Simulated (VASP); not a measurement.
Here is a VASP 6.6.1 calculation.

INCAR

```
SYSTEM = Li2S
PREC = Accurate
ENCUT = 750
EDIFF = 1E-7
ISMEAR = -1
SIGMA = 0.05
LREAL = .FALSE.
LASPH = .TRUE.
NELM = 120
ALGO = Normal
ISIF = 8
LWAVE = .FALSE.
LCHARG = .FALSE.
GGA = PE
IBRION = 2
NSW = 80
EDIFFG = -0.01
GGA_COMPAT = .FALSE.
NELMIN = 4
```

The input KPOINTS:

```
Automatic mesh
0
G
  5 5 5
  0 0 0
```

POSCAR

```
Li2S
1.0
    0.0000000000      2.8445000000      2.8445000000
    2.8445000000      0.0000000000      2.8445000000
    2.8445000000      2.8445000000      0.0000000000
Li S
2 1
Direct
    0.2500000000      0.2500000000      0.2500000000
    0.7500000000      0.7500000000      0.7500000000
    0.0000000000      0.0000000000      0.0000000000
```

Potentials or basis: VASP PAW PBE potentials, release 64 (Li_sv, S).

The run is started by

```sh
$ cat potpaw_PBE.64/Li_sv/POTCAR potpaw_PBE.64/S/POTCAR > POTCAR
$ mpirun -np 1 vasp_std > vasp.out
```

**Question.** What does it give for the band gap on the k mesh?

**Answer.** 3.67 eV (least direct gap 4.28 eV).

**Question.** Estimate the relaxed cell.

**Answer.** a = 4.027 Å, b = 4.027 Å, c = 4.027 Å, α = 60.00°, β = 60.00°, γ = 60.00°.

**Question.** What does it give for the space group after relaxing (to 0.1 Å)?

**Answer.** Fm-3m (No. 225).

**Question.** Predict the relaxed volume.

**Answer.** 15.40 Å³/atom.

Final structure:
```
Li S
1.0
     0.00000    2.84770    2.84770
     2.84770    0.00000    2.84770
     2.84770    2.84770    0.00000
Li S
2 1
Cartesian
  1.4239 1.4239 1.4239
  4.2716 4.2716 4.2716
  5.6954 2.8477 2.8477
```

Caveat: an odd mesh through Γ misses points on the zone boundary, where band edges can lie. Zero-point motion and thermal expansion aren't in these numbers.

Timing: the PBE cell relaxation behind this (3 atoms in its input) took 13 s on one MPI rank of Intel Xeon Platinum 8259CL (Skylake/Cascade Lake). The host was shared with other jobs, which can slow a run.
